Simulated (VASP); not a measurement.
# K (P6_3/mmc) in VASP: further runs

K is run at these levels: PBE; tasks: single point, relaxation of cell and atoms.

Everything below comes from runs of VASP 6.6.1. Logs are shortened: lines on timing, memory, paths and dates and some standing lists are left out, and cuts for length are marked.

## (1) The cell of the first run

The structure is hexagonal, space group P6_3/mmc (No. 194). Conventional cell: a = 3.460 Å, b = 3.460 Å, c = 11.303 Å, α = 90.00°, β = 90.00°, γ = 120.00°. K (site symmetry -3m) has 12 K at 3.46 Å within 4.5 Å. K (site symmetry -6m2) has 12 K at 3.46 Å within 4.5 Å.

This isn't the form of K at room conditions, which is bcc.

## (2) Single point, PBE

The input, INCAR:

```
SYSTEM = K
PREC = Accurate
ENCUT = 520
EDIFF = 1E-6
ISMEAR = 0
SIGMA = 0.1
LREAL = .FALSE.
LASPH = .TRUE.
NELM = 80
ALGO = Fast
ISIF = 2
LWAVE = .FALSE.
LCHARG = .FALSE.
GGA = PE
NBANDS = 26
```

The input, KPOINTS:

```
regular mesh
0
G
  6 6 2
  0 0 0
```

The input, POSCAR:

```
K
1.0
    3.4598797879      0.0000000000      0.0000000000
   -1.7299398940      2.9963437903      0.0000000000
    0.0000000000      0.0000000000     11.3034725980
K
4
Direct
    0.0000000000      0.0000000000      0.0000000000
    0.3333333333      0.6666666667      0.2500000000
    0.0000000000      0.0000000000      0.5000000000
    0.6666666667      0.3333333333      0.7500000000
```

Potentials or basis: VASP PAW PBE potentials, release 64 (K_sv).

Launch:

```console
$ cat potpaw_PBE.64/K_sv/POTCAR > POTCAR
$ mpirun -np 1 vasp_std > vasp.out
```

OUTCAR:

```text
SYSTEM = K
   PREC = Accurate
   ENCUT = 520
   EDIFF = 1E-6
   ISMEAR = 0
   LREAL = .FALSE.
   LASPH = .TRUE.
   NELM = 80
   ISIF = 2
   GGA = PE

 ion  position               nearest neighbor table
   1  0.000  0.000  0.000-   2 3.46   4 3.46   2 3.46   4 3.46   4 3.46   2 3.46
   2  0.333  0.667  0.250-   1 3.46   3 3.46   1 3.46   3 3.46   1 3.46   3 3.46
   3  0.000  0.000  0.500-   2 3.46   4 3.46   2 3.46   4 3.46   4 3.46   2 3.46
   4  0.667  0.333  0.750-   1 3.46   3 3.46   1 3.46   3 3.46   1 3.46   3 3.46

  LATTYP: Found a hexagonal cell.
 ALAT       =     3.4598797879
 C/A-ratio  =     3.2670131019

  Lattice vectors:

 A1 = (   3.4598797879,   0.0000000000,   0.0000000000)
 A2 = (  -1.7299398940,   2.9963437903,   0.0000000000)
 A3 = (   0.0000000000,   0.0000000000,  11.3034725980)

Analysis of symmetry for initial positions (statically):
=====================================================================
 Subroutine PRICEL returns:
 Original cell was already a primitive cell.

 Routine SETGRP: Setting up the symmetry group for a
 hexagonal supercell.

 Subroutine GETGRP returns: Found 24 space group operations
 (whereof 12 operations were pure point group operations)
 out of a pool of 24 trial point group operations.

The static configuration has the point symmetry D_3d.
 The point group associated with its full space group is D_6h.

Analysis of symmetry for dynamics (positions and initial velocities):
=====================================================================
 Subroutine PRICEL returns:
 Original cell was already a primitive cell.

 Routine SETGRP: Setting up the symmetry group for a
 hexagonal supercell.

 Subroutine GETGRP returns: Found 24 space group operations
 (whereof 12 operations were pure point group operations)
 out of a pool of 24 trial point group operations.

The dynamic configuration has the point symmetry D_3d.
 The point group associated with its full space group is D_6h.

 Subroutine INISYM returns: Found 24 space group operations
 (whereof 12 operations are pure point group operations),
 and found     1 'primitive' translations

----------------------------------------------------------------------------------------

                                     Primitive cell

[... 81 lines left out ...]
   ENCUT  =  520.0 eV  38.22 Ry    6.18 a.u.   6.43  6.43 21.02*2*pi/ulx,y,z
   NELM   =     80;   NELMIN=  2; NELMDL= -5     # of ELM steps
   EDIFF  = 0.1E-05   stopping-criterion for ELM
   LREAL  =      F    real-space projection
   EDIFFG = 0.1E-04   stopping-criterion for IOM
   NSW    =      0    number of steps for IOM
   IBRION =     -1    ionic relax: 0-MD 1-quasi-New 2-CG
   NFREE  =      0    steps in history (QN), initial steepest desc. (CG)
   ISIF   =      2    stress and relaxation
   ISYM   =      2    0-nonsym 1-usesym 2-fastsym
   POTIM  = 0.5000    time-step for ionic-motion
   TEBEG  =    0.0;   TEEND  =   0.0 temperature during run
   PSTRESS=    0.0 pullay stress
   NELECT =      36.0000    total number of electrons
   NUPDOWN=      -1.0000    fix difference up-down
   EMIN   =  10.00;   EMAX   =-10.00  energy-range for DOS
   EFERMI =   0.00;   METHOD = LEGACY
   ISMEAR =     0;   SIGMA  =   0.10  broadening in eV -4-tet -1-fermi 0-gaus
   EFERMI_NEDOS =   21; number of points for ismear=-14 and -15
   IALGO  =     68    algorithm
   IMIX   =      4    mixing-type and parameters
     AMIX     =   0.40;   BMIX     =  1.00
     AMIX_MAG =   1.60;   BMIX_MAG =  1.00
  volume/ion in A,a.u.               =      29.30       197.70
  Fermi-wavevector in a.u.,A,eV,Ry     =   1.104640  2.087467 16.602235  1.220230
  Thomas-Fermi vector in A             =   2.241116
   LORBIT       =      0    0 simple, 1 ext, 2 COOP (PROOUT), +10 PAW based schemes
   GGA     = PE    functional components
   LHFCALC =     F    Hartree Fock is set to
   AEXX    =    0.0000 exact exchange contribution
   IVDW    =     0    specifies the selected vdW correction
   LEPSILON=     F    determine dielectric tensor
   LRPA    =     F    only Hartree local field effects (RPA)
 non-spin polarized calculation
 RMM-DIIS sequential band-by-band and
 Gauss-broadening in eV      SIGMA  =   0.10
  energy-cutoff  :      520.00
  volume of cell :      117.18
 maximum number of plane-waves:      3180
 NGX is ok and might be reduce to    28
   NGX = 13   NGY = 13   NGZ = 43

 number of electron      36.0000002 magnetization

 Free energy of the ion-electron system (eV)
  ---------------------------------------------------
  ext. energy  EPLUGINS =         0.00000000
  ---------------------------------------------------
  free energy    TOTEN  =         0.63269693 eV

  energy without entropy =        0.67054039  energy(sigma->0) =        0.65161866

 E-fermi :   3.2999     XC(G=0):  -8.4794

 val. band max:        3.2954833992   @ k =   0.3333   0.1667   0.5000
 cond. band min:       3.3661646503   @ k =   0.5000   0.0000   0.5000
 fundamental gap:      0.0706812511
 Fermi energy:         3.2999019457

 k-point     1 :       0.0000    0.0000    0.0000
  band No.  band energies     occupation
      1     -29.2129      2.00000
      2     -29.1303      2.00000
      3     -29.1152      2.00000
      4     -29.0302      2.00000
      5     -13.2840      2.00000
      6     -12.7615      2.00000
[... 395 lines left out ...]
     25       6.0020      0.00000
     26       6.0261      0.00000

------------------------ aborting loop because EDIFF is reached ----------------------------------------

  FORCE on cell =-STRESS in cart. coord.  units (eV):
  Direction    XX          YY          ZZ          XY          YZ          ZX
  --------------------------------------------------------------------------------------
  -------------------------------------------------------------------------------------
  Total       12.3520974     12.3520974     12.3233834     -0.0000000      0.0000000      0.0000000
  in kB      168.8833177    168.8833177    168.4907273     -0.0000000      0.0000000      0.0000000
  external PRESSURE =     168.7524543 kB  Pullay stress =       0.0000000 kB

 VOLUME and BASIS-vectors are now :
 -----------------------------------------------------------------------------
  energy-cutoff  :      520.00
  volume of cell :      117.18
      direct lattice vectors                 reciprocal lattice vectors
     3.459879788  0.000000000  0.000000000     0.289027383  0.166870037  0.000000000
    -1.729939894  2.996343790  0.000000000     0.000000000  0.333740075  0.000000000
     0.000000000  0.000000000 11.303472598     0.000000000  0.000000000  0.088468388

 POSITION                                       TOTAL-FORCE (eV/Angst)
 -----------------------------------------------------------------------------------
      0.00000      0.00000      0.00000         0.000000      0.000000     -0.000000
     -0.00000      1.99756      2.82587        -0.000000      0.000000      0.000000
      0.00000      0.00000      5.65174         0.000000      0.000000     -0.000000
      1.72994      0.99878      8.47760         0.000000     -0.000000      0.000000
 -----------------------------------------------------------------------------------
    total drift:                                0.000000     -0.000000      0.000000

  FREE ENERGIE OF THE ION-ELECTRON SYSTEM (eV)
  ---------------------------------------------------
  free  energy   TOTEN  =         0.6326969276 eV

  energy  without entropy=        0.6705403916  energy(sigma->0) =        0.65161866
```

OSZICAR:

```text
N       E                     dE             d eps       ncg     rms          rms(c)
DAV:   1     0.289934689345E+03    0.28993E+03   -0.17378E+04   728   0.129E+03
DAV:   2     0.201952671280E+02   -0.26974E+03   -0.26318E+03   814   0.383E+02
DAV:   3     0.157674979357E+01   -0.18619E+02   -0.18361E+02  1160   0.738E+01
[... 15 lines left out ...]
RMM:  19     0.632696612492E+00    0.80769E-04   -0.12431E-04  1159   0.623E-02    0.935E-02
RMM:  20     0.632699113235E+00    0.25007E-05   -0.16757E-05   828   0.148E-02    0.753E-02
RMM:  21     0.632701567287E+00    0.24541E-05   -0.26955E-05  1105   0.317E-02    0.262E-02
RMM:  22     0.632697724699E+00   -0.38426E-05   -0.89387E-06   860   0.143E-02    0.578E-03
RMM:  23     0.632696927611E+00   -0.79709E-06   -0.27163E-06   613   0.592E-03
   1 F= 0.63269693E+00 E0= 0.65161866E+00  d E =-.378435E-01
```

stdout:

```text
POSCAR found type information on POSCAR K
 POSCAR found :  1 types and       4 ions
 scaLAPACK will be used
 LDA part: xc-table for (Slater+PW92), standard interpolation
 POSCAR, INCAR and KPOINTS ok, starting setup
 FFT: planning ... GRIDC
 FFT: planning ... GRID_SOFT
 FFT: planning ... GRID
 WAVECAR not read
 entering main loop
WARNING in EDDRMM: call to ZHEGV failed, returncode =   6  3     17
WARNING in EDDRMM: call to ZHEGV failed, returncode =   6  3     19
WARNING in EDDRMM: call to ZHEGV failed, returncode =   6  3     18
```

Run time: 51 s. Hardware: 1 thread of AMD EPYC 9R45 (Zen 5), shared host; peak memory 0.2 GiB.

Results:

```yaml
Free_energy: 0.6327 eV
Pressure: 16.9 GPa
Band_gap_on_the_k_mesh: zero (bands 18 and 19 overlap by 2.87 eV)
```

Caveat: the cell stands under pressure.

## (3) Single point, PBE

This run uses another cell than the first one, of 70.51 Å³/atom.

The input, INCAR:

```
  PREC = Accurate
  ENCUT = 520
  EDIFF = 1E-7
  ISMEAR = 0
  SIGMA = 0.1
  LREAL = False
  LASPH = True
  NELM = 100
  ALGO = Fast
  ISIF = 2
  LWAVE = False
  LCHARG = False
  GGA = PE
  NBANDS = 26
```

The input, KPOINTS:

```
regular mesh
0
Gamma
  6 6 2
```

The input, POSCAR:

```
K
1.0
    4.6736100900      0.0000000000      0.0000000000
   -2.3368050450      4.0474650653      0.0000000000
    0.0000000000      0.0000000000     14.9089447742
K
4
Direct
    0.0000000000      0.0000000000      0.0000000000
    0.3333333333      0.6666666667      0.2500000000
    0.0000000000      0.0000000000      0.5000000000
    0.6666666667      0.3333333333      0.7500000000
```

Potentials or basis: VASP PAW PBE potentials, release 64 (K_sv).

Launch:

```console
$ cat potpaw_PBE.64/K_sv/POTCAR > POTCAR
$ mpirun -np 1 vasp_std > vasp.out
```

OUTCAR:

```text
PREC = Accurate
   ENCUT = 520
   EDIFF = 1E-7
   ISMEAR = 0
   LREAL = False
   LASPH = True
   NELM = 100
   ISIF = 2
   GGA = PE

 ion  position               nearest neighbor table
   1  0.000  0.000  0.000-
   2  0.333  0.667  0.250-
   3  0.000  0.000  0.500-
   4  0.667  0.333  0.750-

  LATTYP: Found a hexagonal cell.
 ALAT       =     4.6736100900
 C/A-ratio  =     3.1900275134
[... 592 lines left out ...]

  FORCE on cell =-STRESS in cart. coord.  units (eV):
  Direction    XX          YY          ZZ          XY          YZ          ZX
  --------------------------------------------------------------------------------------
  -------------------------------------------------------------------------------------
  Total        0.3416933      0.3416933      0.2523453      0.0000000     -0.0000000      0.0000000
  in kB        1.9411741      1.9411741      1.4335847      0.0000000     -0.0000000      0.0000000
  external PRESSURE =       1.7719777 kB  Pullay stress =       0.0000000 kB

 VOLUME and BASIS-vectors are now :
 -----------------------------------------------------------------------------
  energy-cutoff  :      520.00
  volume of cell :      282.02
      direct lattice vectors                 reciprocal lattice vectors
     4.673610090  0.000000000  0.000000000     0.213967357  0.123534111  0.000000000
    -2.336805045  4.047465065  0.000000000     0.000000000  0.247068223  0.000000000
     0.000000000  0.000000000 14.908944774     0.000000000  0.000000000  0.067073828

 POSITION                                       TOTAL-FORCE (eV/Angst)
 -----------------------------------------------------------------------------------
      0.00000      0.00000      0.00000         0.000000      0.000000     -0.000000
     -0.00000      2.69831      3.72724         0.000000      0.000000     -0.000000
      0.00000      0.00000      7.45447         0.000000      0.000000     -0.000000
      2.33681      1.34916     11.18171        -0.000000     -0.000000      0.000000
 -----------------------------------------------------------------------------------
    total drift:                               -0.000000      0.000000      0.000000

  FREE ENERGIE OF THE ION-ELECTRON SYSTEM (eV)
  ---------------------------------------------------
  free  energy   TOTEN  =        -4.1963955824 eV

  energy  without entropy=       -4.1915006110  energy(sigma->0) =       -4.19394810
```

OSZICAR:

```text
N       E                     dE             d eps       ncg     rms          rms(c)
DAV:   1     0.261335935345E+03    0.26134E+03   -0.14935E+04   728   0.112E+03
DAV:   2     0.158211246912E+02   -0.24551E+03   -0.24110E+03   826   0.320E+02
DAV:   3    -0.325177942032E+01   -0.19073E+02   -0.18981E+02  1108   0.691E+01
DAV:   4    -0.415047079460E+01   -0.89869E+00   -0.89426E+00  1044   0.140E+01
[... 11 lines left out ...]
RMM:  16    -0.419639552304E+01   -0.12417E-06   -0.34455E-06  1153   0.627E-03    0.319E-03
RMM:  17    -0.419639561242E+01   -0.89380E-07   -0.18226E-06  1038   0.461E-03    0.376E-03
RMM:  18    -0.419639574961E+01   -0.13719E-06   -0.11000E-06   873   0.350E-03    0.377E-03
RMM:  19    -0.419639560762E+01    0.14199E-06   -0.68148E-07   853   0.280E-03    0.460E-03
RMM:  20    -0.419639558235E+01    0.25267E-07   -0.34166E-07   741   0.213E-03
   1 F= -.41963956E+01 E0= -.41939481E+01  d E =-.489497E-02
```

Wall time 98 s (1 thread of AMD EPYC 9R45 (Zen 5), shared host); peak memory 0.36 GiB.

What came out:

- Free energy: -4.1964 eV
- Pressure: 0.2 GPa
- Band gap on the k mesh: zero (bands 18 and 19 overlap by 2.33 eV)

## (4) Relaxation of cell and atoms, PBE

The input, INCAR:

```
PREC     = Accurate       # precision mode
ENCUT    = 600            # plane-wave cutoff, eV
EDIFF    = 1E-7           # SCF threshold, eV
ISMEAR   = 0              # smearing method
SIGMA    = 0.1            # smearing width, eV
LREAL    = F              # projectors in reciprocal space
LASPH    = T              # aspherical terms in the spheres
NELM     = 100            # most SCF steps
ALGO     = Normal         # electronic algorithm
ISIF     = 3              # what is computed and relaxed
LWAVE    = F              # write WAVECAR
LCHARG   = F              # write CHGCAR
GGA      = PE             # functional
IBRION   = 2              # ionic algorithm
NSW      = 80             # ionic steps
EDIFFG   = -0.05          # ionic threshold
```

KPOINTS is that of step 3.

The input, POSCAR:

```
K
1.0
    3.4598797879      0.0000000000      0.0000000000
   -1.7299398940      2.9963437903      0.0000000000
    0.0000000000      0.0000000000     11.3034725980
K
4
Direct
    0.0000000000      0.0000000000      0.0000000000
    0.3333333333      0.6666666667      0.2500000000
    0.0000000000      0.0000000000      0.5000000000
    0.6666666667      0.3333333333      0.7500000000
```

Launch:

```console
$ cat potpaw_PBE.64/K_sv/POTCAR > POTCAR
$ mpirun -np 1 vasp_std > vasp.out
```

Wall time 3.3 min (1 thread of AMD EPYC 9R45 (Zen 5), shared host); peak memory 0.23 GiB.

The run converged. Its results:

```
Free energy                           : -4.1643 eV
Relaxed volume                        : 72.58 Å³/atom
Relaxed cell                          : a = 4.725 Å, b = 4.725 Å, c = 15.017 Å, α = 90.00°, β = 90.00°, γ = 120.00°
Space group after relaxing (to 0.1 Å) : P6_3/mmc (No. 194)
Energy gained by relaxing             : 1199.4 meV/atom
Ionic steps                           : 9
Pressure after relaxing               : 0.0 GPa
Band gap on the k mesh                : zero (bands 18 and 19 overlap by 2.29 eV)
```

Step by step:
```csv
step,energy change (eV),largest force (eV/Å),pressure (GPa),volume (Å³)
1,0.0000,0.0000,16.88,117.18
2,-3.6577,0.0000,4.74,177.72
3,-4.6083,0.0000,1.28,234.03
4,-4.5531,0.0000,-0.66,379.95
5,-4.7787,0.0000,-0.24,307.46
6,-4.7933,0.0000,0.04,285.79
7,-4.7935,0.0000,-0.03,290.22
8,-4.7952,0.0000,-0.03,290.26
9,-4.7974,0.0000,-0.03,290.33
```

Final structure:
```
CELL_PARAMETERS angstrom
4.72477 0.00000 0.00000
-2.36239 4.09177 0.00000
0.00000 0.00000 15.01743
ATOMIC_POSITIONS crystal
K 0.00000 0.00000 0.00000
K 0.33333 0.66667 0.25000
K 0.00000 0.00000 0.50000
K 0.66667 0.33333 0.75000
```

Levels at points of the mesh, in eV from the Fermi level:
| k point | band 15 | band 16 | band 17 | band 18 | band 19 | band 20 | band 21 | band 22 |
| --- | --- | --- | --- | --- | --- | --- | --- | --- |
| (0.00, 0.00, 0.00) | -15.53 | -15.53 | -2.14 | -1.39 | -1.39 | 0.44 | 0.68 | 2.90 |
| (0.50, 0.00, 0.00) | -15.54 | -15.54 | 0.15 | 0.22 | 0.66 | 0.66 | 0.85 | 0.89 |
| (0.00, 0.00, 0.50) | -15.53 | -15.53 | -1.94 | -1.94 | -0.53 | -0.53 | 1.75 | 1.75 |
| (0.50, 0.00, 0.50) | -15.54 | -15.54 | 0.28 | 0.28 | 0.39 | 0.39 | 1.27 | 1.27 |

Caveat: the volume moved by over 15 % at a fixed basis, so the end points are rough.

[end of part 1 of 2]

The gap in the log of VASP goes by the Fermi energy; the results here count the filled bands.